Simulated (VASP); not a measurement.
# IrSe: single point with PBE

IrSe:

```xyz
2
Lattice="0.0417 2.7821 2.7821 2.8238 0.0000 2.8238 2.7821 2.7821 0.0417" Properties=species:S:1:pos:R:3 pbc="T T T"
Ir    0.0000    0.0000    0.0000
Se    1.4119    1.3910    1.4119
```

- Program: VASP 6.6.1
- Task: single point
- Functional: PBE
- Potentials or basis: VASP PAW PBE potentials, release 64 (Ir, Se)
- Cutoff: 520 eV
- k mesh: 10 × 10 × 10
- Occupations: gaussian, width 0.05 eV
- Spin: no spin polarisation

```
Pressure      : 0.5 GPa
Largest force : 0.383 eV/Å
```

Forces on the atoms (eV/Å):
```
Ir   0.000  0.383  0.000
Se   0.000 -0.383  0.000
```

Stress tensor (GPa, compression positive):
```
 0.50  0.00 -1.74
 0.00  0.64  0.00
-1.74  0.00  0.50
```

Levels at points of the mesh, in eV from the Fermi level:
| k point | band 5 | band 6 | band 7 | band 8 | band 9 | band 10 |
| --- | --- | --- | --- | --- | --- | --- |
| (0.00, 0.00, 0.00) | -2.46 | -2.45 | 0.74 | 3.02 | 3.06 | 3.11 |
| (0.50, 0.00, 0.00) | -2.22 | -2.20 | -2.05 | 0.88 | 0.99 | 2.90 |
| (0.00, 0.50, 0.00) | -2.23 | -2.21 | -2.01 | 1.02 | 1.14 | 3.04 |
| (0.50, 0.50, 0.00) | -2.76 | -2.10 | -1.89 | -0.99 | -0.98 | 5.00 |
| (0.50, 0.00, 0.50) | -2.76 | -2.11 | -1.88 | -1.14 | -0.83 | 4.93 |

It took 54 s on 1 thread of Intel(R) Xeon(R) 6975P-C (Granite Rapids), on a shared host, peak memory 0.26 GiB.

Caveat: spin-orbit coupling is left out, which moves the levels of the heavy elements.
